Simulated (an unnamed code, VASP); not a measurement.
**Si2BiTe5 in VASP and in the unnamed code**

```
Si Bi Te
1.0
     3.36874    1.94494    6.98209
    -3.36874    1.94494    6.98209
     0.00000   -3.88988    6.98209
Si Bi Te
2 1 5
Direct
  0.72340 0.72340 0.72340
  0.27660 0.27660 0.27660
  0.00000 0.00000 0.00000
  0.50000 0.50000 0.00000
  0.00000 0.50000 0.50000
  0.50000 0.00000 0.50000
  0.87232 0.87232 0.87232
  0.12768 0.12768 0.12768
```

Alike in both runs: task relaxation of cell and atoms; functional PBE; k mesh 3 × 3 × 3; occupations gaussian, width 0.2 eV; no spin polarisation.

```csv
,VASP,unnamed code
version,VASP 6.6.1,unnamed code
potentials or method,"VASP PAW PBE potentials, release 64 (Si, Bi_d, Te)","scalar-relativistic, plane waves, PAW"
plane-wave cutoff (eV),500,420
valence electrons in the cell,53,103
```

```csv
,VASP,unnamed code,unnamed code less VASP
"gap on the k mesh at the Fermi level, each at its own relaxed structure (eV)",none,none,-
relaxed volume (Å³/atom),38.77,39.32,+0.549
relaxed length of the cell vector where the two differ most in proportion (Å),8.373,8.313,-0.0597
```

A gap of «none» marks a metal or a gap that the smearing closes. VASP's potentials hold 53 valence electrons a cell and the unnamed code's 103, so a difference there can come from the potentials and not from the codes.

The k mesh is coarse, so the values compare programs but aren't converged. Neither program's run includes spin-orbit coupling.

How long it took:

- unnamed code: 96 s of wall time on 1 thread of an Intel Xeon at 2.5 GHz (Skylake/Cascade Lake), started by `dft run input.yaml --threads 1 --pin off --max-ram 2560MiB --backend cpu --events-out ev --progress --plain --runs-dir out`.

Each time is that of a single run on a host shared with other jobs, which can slow it. The unnamed code's time covers its whole relaxation, of 6 steps. The unnamed code was a development build. These times show the scale of the cost.
